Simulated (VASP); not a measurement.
# AlAs (F-43m) in VASP: further runs

AlAs is run at these levels: PBE; tasks: single point.

All numbers are computed with VASP 6.6.1; they aren't measurements. Logs are shortened: lines on timing, memory, paths and dates and some standing lists are left out, and cuts for length are marked.

## 1. The cell of the first run

The structure is cubic, space group F-43m (No. 216). Conventional cell: a = 5.728 Å, b = 5.728 Å, c = 5.728 Å, α = 90.00°, β = 90.00°, γ = 90.00°. Al (site symmetry -43m) has 4 As at 2.48 Å within 3.3 Å. As (site symmetry -43m) has 4 Al at 2.48 Å within 3.3 Å.

## 2. Single point, PBE

Input file INCAR:

```
SYSTEM = AlAs
  PREC = Accurate
  ENCUT = 500
  EDIFF = 1E-6
  ISMEAR = 0
  SIGMA = 0.02
  LREAL = .False.
  LASPH = .True.
  NELM = 120
  ALGO = Normal
  ISIF = 2
  LWAVE = .False.
  LCHARG = .True.
  GGA = PE
  LELF = .True.
  LVHAR = .True.
  NBANDS = 11
  GGA_COMPAT = .False.
```

Input file KPOINTS:

```
Automatic mesh
0
Gamma
  8 8 8
  0 0 0
```

Input file POSCAR:

```
AlAs
1.0
    0.0000000000      2.8639378912      2.8639378912
    2.8639378912      0.0000000000      2.8639378912
    2.8639378912      2.8639378912      0.0000000000
Al As
1 1
Direct
    0.0000000000      0.0000000000      0.0000000000
    0.2500000000      0.2500000000      0.2500000000
```

Potentials or basis: VASP PAW PBE potentials, release 64 (Al, As).

Command:

```console
cat potpaw_PBE.64/Al/POTCAR potpaw_PBE.64/As/POTCAR > POTCAR
mpirun -np 1 vasp_std > vasp.out
```

OUTCAR:

```text
SYSTEM = AlAs
   PREC = Accurate
   ENCUT = 500
   EDIFF = 1E-6
   ISMEAR = 0
   LREAL = .False.
   LASPH = .True.
   NELM = 120
   ISIF = 2
   GGA = PE

 ion  position               nearest neighbor table
   1  0.000  0.000  0.000-   2 2.48   2 2.48   2 2.48   2 2.48
   2  0.250  0.250  0.250-   1 2.48   1 2.48   1 2.48   1 2.48

  LATTYP: Found a face centered cubic cell.
 ALAT       =     5.7278757824

  Lattice vectors:

 A1 = (   0.0000000000,   2.8639378912,   2.8639378912)
 A2 = (   2.8639378912,   0.0000000000,   2.8639378912)
 A3 = (   2.8639378912,   2.8639378912,   0.0000000000)

Analysis of symmetry for initial positions (statically):
=====================================================================
 Subroutine PRICEL returns:
 Original cell was already a primitive cell.

 Routine SETGRP: Setting up the symmetry group for a
 face centered cubic supercell.

 Subroutine GETGRP returns: Found 24 space group operations
 (whereof 24 operations were pure point group operations)
 out of a pool of 48 trial point group operations.

The static configuration has the point symmetry T_d .

Analysis of symmetry for dynamics (positions and initial velocities):
=====================================================================
 Subroutine PRICEL returns:
 Original cell was already a primitive cell.

 Routine SETGRP: Setting up the symmetry group for a
 face centered cubic supercell.

 Subroutine GETGRP returns: Found 24 space group operations
 (whereof 24 operations were pure point group operations)
 out of a pool of 48 trial point group operations.

The dynamic configuration has the point symmetry T_d .

 Subroutine INISYM returns: Found 24 space group operations
 (whereof 24 operations are pure point group operations),
 and found     1 'primitive' translations

----------------------------------------------------------------------------------------

                                     Primitive cell

  volume of cell :      46.9808

  direct lattice vectors                    reciprocal lattice vectors
     0.000000000  2.863937891  2.863937891    -0.174584792  0.174584792  0.174584792
     2.863937891  0.000000000  2.863937891     0.174584792 -0.174584792  0.174584792
     2.863937891  2.863937891  0.000000000     0.174584792  0.174584792 -0.174584792

  length of vectors
     4.050219808  4.050219808  4.050219808     0.302389729  0.302389729  0.302389729

  position of ions in fractional coordinates (direct lattice)
     0.000000000  0.000000000  0.000000000
     0.250000000  0.250000000  0.250000000

  ion indices of the primitive-cell ions
   primitive index   ion index
                 1           1
                 2           2

----------------------------------------------------------------------------------------

 KPOINTS: Automatic mesh

Automatic generation of k-mesh.
 Grid dimensions read from file:
 generate k-points for:    8    8    8

 Generating k-lattice:

  Cartesian coordinates                     Fractional coordinates (reciprocal lattice)
    -0.021823099  0.021823099  0.021823099     0.125000000  0.000000000  0.000000000
     0.021823099 -0.021823099  0.021823099     0.000000000  0.125000000  0.000000000
     0.021823099  0.021823099 -0.021823099     0.000000000  0.000000000  0.125000000

  Length of vectors
     0.037798716  0.037798716  0.037798716

  Shift w.r.t. Gamma in fractional coordinates (k-lattice)
     0.000000000  0.000000000  0.000000000

 Subroutine IBZKPT returns following result:
 ===========================================

 Found     29 irreducible k-points:

 Following reciprocal coordinates:
            Coordinates               Weight
  0.000000  0.000000  0.000000      1.000000
  0.125000  0.000000  0.000000      8.000000
  0.250000  0.000000  0.000000      8.000000
  0.375000  0.000000  0.000000      8.000000
  0.500000  0.000000  0.000000      4.000000
  0.125000  0.125000  0.000000      6.000000
[... 16 lines left out ...]
  0.500000  0.250000  0.125000     48.000000
 -0.375000  0.250000  0.125000     24.000000
 [... further k-points ...]
   k-points           NKPTS =     29   k-points in BZ     NKDIM =     29   number of bands    NBANDS=     11
   number of dos      NEDOS =    301   number of ions     NIONS =      2
   total plane-waves  NPLWV =  27000
   dimension x,y,z NGX =    30 NGY =   30 NGZ =   30
   dimension x,y,z NGXF=    60 NGYF=   60 NGZF=   60
   ions per type =               1   1
   NGX,Y,Z   is equivalent  to a cutoff of  12.31, 12.31, 12.31 a.u.
   NGXF,Y,Z  is equivalent  to a cutoff of  24.63, 24.63, 24.63 a.u.
 SYSTEM =  AlAs
   PREC   = accura    normal or accurate (medium, high low for compatibility)
   ISTART =      0    job   : 0-new  1-cont  2-samecut
   ICHARG =      2    charge: 1-file 2-atom 10-const
   ISPIN  =      1    spin polarized calculation?
   LNONCOLLINEAR =      F non collinear calculations
   LSORBIT =      F    spin-orbit coupling
   LASPH  =      T    aspherical Exc in radial PAW
   ENCUT  =  500.0 eV  36.75 Ry    6.06 a.u.   7.38  7.38  7.38*2*pi/ulx,y,z
   NELM   =    120;   NELMIN=  2; NELMDL= -5     # of ELM steps
   EDIFF  = 0.1E-05   stopping-criterion for ELM
   LREAL  =      F    real-space projection
   EDIFFG = 0.1E-04   stopping-criterion for IOM
   NSW    =      0    number of steps for IOM
   IBRION =     -1    ionic relax: 0-MD 1-quasi-New 2-CG
   NFREE  =      0    steps in history (QN), initial steepest desc. (CG)
   ISIF   =      2    stress and relaxation
   ISYM   =      2    0-nonsym 1-usesym 2-fastsym
   POTIM  = 0.5000    time-step for ionic-motion
   TEBEG  =    0.0;   TEEND  =   0.0 temperature during run
   PSTRESS=    0.0 pullay stress
   NELECT =       8.0000    total number of electrons
   NUPDOWN=      -1.0000    fix difference up-down
   EMIN   =  10.00;   EMAX   =-10.00  energy-range for DOS
   EFERMI =   0.00;   METHOD = LEGACY
   ISMEAR =     0;   SIGMA  =   0.02  broadening in eV -4-tet -1-fermi 0-gaus
   EFERMI_NEDOS =   21; number of points for ismear=-14 and -15
   IALGO  =     38    algorithm
   IMIX   =      4    mixing-type and parameters
     AMIX     =   0.40;   BMIX     =  1.00
     AMIX_MAG =   1.60;   BMIX_MAG =  1.00
  volume/ion in A,a.u.               =      23.49       158.52
  Fermi-wavevector in a.u.,A,eV,Ry     =   0.907398  1.714734 11.202649  0.823371
  Thomas-Fermi vector in A             =   2.031201
   LORBIT       =      0    0 simple, 1 ext, 2 COOP (PROOUT), +10 PAW based schemes
   GGA     = PE    functional components
   LHFCALC =     F    Hartree Fock is set to
   AEXX    =    0.0000 exact exchange contribution
   IVDW    =     0    specifies the selected vdW correction
   LEPSILON=     F    determine dielectric tensor
   LRPA    =     F    only Hartree local field effects (RPA)
 non-spin polarized calculation
 Gauss-broadening in eV      SIGMA  =   0.02
  energy-cutoff  :      500.00
  volume of cell :       46.98
 maximum number of plane-waves:      1243
 NGX is ok and might be reduce to    30

 number of electron       7.9999999 magnetization

 Free energy of the ion-electron system (eV)
  ---------------------------------------------------
  ext. energy  EPLUGINS =         0.00000000
  ---------------------------------------------------
  free energy    TOTEN  =        -9.38798299 eV

  energy without entropy =       -9.38798299  energy(sigma->0) =       -9.38798299

 E-fermi :   3.6742     XC(G=0):  -8.9046

 val. band max:        3.5939357758   @ k =   0.0000   0.0000   0.0000
 cond. band min:       5.0883528658   @ k =   0.5000   0.5000   0.0000
 fundamental gap:      1.4944170900
 Fermi energy:         3.6742390140

 k-point     1 :       0.0000    0.0000    0.0000
  band No.  band energies     occupation
      1      -8.0768      2.00000
      2       3.5939      2.00000
      3       3.5939      2.00000
      4       3.5939      2.00000
      5       5.3767      0.00000
      6       7.8209      0.00000
      7       7.8209      0.00000
      8       7.8209      0.00000
      9      12.2767      0.00000
     10      12.5362      0.00000
     11      12.5362      0.00000

 k-point     2 :       0.1250    0.0000    0.0000
  band No.  band energies     occupation
      1      -7.9308      2.00000
      2       2.1694      2.00000
      3       3.4384      2.00000
      4       3.4384      2.00000
      5       6.1761      0.00000
      6       8.0939      0.00000
      7       8.0939      0.00000
      8       8.1784      0.00000
      9      11.9542      0.00000
     10      11.9542      0.00000
     11      12.9966      0.00000

 k-point     3 :       0.2500    0.0000    0.0000
  band No.  band energies     occupation
      1      -7.5271      2.00000
      2       0.2697      2.00000
      3       3.1302      2.00000
      4       3.1302      2.00000
      5       6.0617      0.00000
      6       8.4389      0.00000
      7       8.4389      0.00000
      8       9.8409      0.00000
      9      11.8441      0.00000
     10      11.8441      0.00000
     11      12.8848      0.00000

 k-point     4 :       0.3750    0.0000    0.0000
  band No.  band energies     occupation
      1      -7.0095      2.00000
      2      -1.2187      2.00000
      3       2.8833      2.00000
      4       2.8833      2.00000
      5       5.7328      0.00000
      6       8.3524      0.00000
      7       8.3524      0.00000
      8      11.1868      0.00000
      9      13.0872      0.00000
     10      13.0872      0.00000
     11      13.1107      0.00000
[... 239 lines left out ...]
 k-point    22 :       0.3750    0.2500    0.1250
  band No.  band energies     occupation
      1      -7.1903      2.00000
      2      -0.1170      2.00000
      3       1.7142      2.00000
      4       2.6504      2.00000
      5       7.1486      0.00000
      6       7.6959      0.00000
      7       8.8667      0.00000
      8       9.9905      0.00000
      9      11.6318      0.00000
     10      13.8702      0.00000
     11      15.3772      0.00000

 k-point    23 :       0.5000    0.2500    0.1250
  band No.  band energies     occupation
      1      -6.7261      2.00000
      2      -1.0863      2.00000
      3       1.1429      2.00000
      4       2.2856      2.00000
      5       7.2008      0.00000
      6       7.9797      0.00000
      7       9.2826      0.00000
      8      10.3441      0.00000
      9      12.7635      0.00000
     10      13.9681      0.00000
     11      15.5871      0.00000

 k-point    24 :      -0.3750    0.2500    0.1250
  band No.  band energies     occupation
      1      -6.4890      2.00000
      2      -1.5398      2.00000
      3       0.9920      2.00000
      4       2.1108      2.00000
      5       7.1743      0.00000
      6       7.8048      0.00000
      7      10.1330      0.00000
      8      11.0969      0.00000
      9      11.8129      0.00000
     10      14.4571      0.00000
     11      15.6780      0.00000

 [... further k-points ...]

------------------------ aborting loop because EDIFF is reached ----------------------------------------

  FORCE on cell =-STRESS in cart. coord.  units (eV):
  Direction    XX          YY          ZZ          XY          YZ          ZX
  --------------------------------------------------------------------------------------
  -------------------------------------------------------------------------------------
  Total        0.0517110      0.0517110      0.0517110      0.0000000      0.0000000     -0.0000000
  in kB        1.7634905      1.7634905      1.7634905      0.0000000      0.0000000     -0.0000000
  external PRESSURE =       1.7634905 kB  Pullay stress =       0.0000000 kB

 VOLUME and BASIS-vectors are now :
 -----------------------------------------------------------------------------
  energy-cutoff  :      500.00
  volume of cell :       46.98
      direct lattice vectors                 reciprocal lattice vectors
     0.000000000  2.863937891  2.863937891    -0.174584792  0.174584792  0.174584792
     2.863937891  0.000000000  2.863937891     0.174584792 -0.174584792  0.174584792
     2.863937891  2.863937891  0.000000000     0.174584792  0.174584792 -0.174584792

 POSITION                                       TOTAL-FORCE (eV/Angst)
 -----------------------------------------------------------------------------------
      0.00000      0.00000      0.00000        -0.000000     -0.000000     -0.000000
      1.43197      1.43197      1.43197         0.000000      0.000000      0.000000
 -----------------------------------------------------------------------------------
    total drift:                               -0.000000     -0.000000     -0.000000

  FREE ENERGIE OF THE ION-ELECTRON SYSTEM (eV)
  ---------------------------------------------------
  free  energy   TOTEN  =        -9.3879829899 eV

  energy  without entropy=       -9.3879829899  energy(sigma->0) =       -9.38798299
```

Run time: 14 s. Hardware: 1 thread of Intel Xeon Platinum 8259CL at 2.50GHz (Skylake/Cascade Lake), shared host; peak memory 0.17 GiB.

Results:

```yaml
Free_energy: -9.3880 eV
Pressure: 0.2 GPa
Band_gap_on_the_k_mesh: 1.49 eV (least direct gap 1.78 eV)
```

Levels at points of the mesh, in eV from the valence-band top:
| k point | band 1 | band 2 | band 3 | band 4 | band 5 | band 6 | band 7 | band 8 | band 9 |
| --- | --- | --- | --- | --- | --- | --- | --- | --- | --- |
| (0.00, 0.00, 0.00) | -11.67 | 0.00 | 0.00 | 0.00 | 1.78 | 4.23 | 4.23 | 4.23 | 8.68 |
| (0.50, 0.00, 0.00) | -10.33 | -5.42 | -0.80 | -0.80 | 2.01 | 4.65 | 4.65 | 7.68 | 10.91 |
| (0.50, 0.50, 0.00) | -9.81 | -5.31 | -2.10 | -2.10 | 1.49 | 2.29 | 10.06 | 10.06 | 11.39 |

(Part 1 of 2 ends here.)
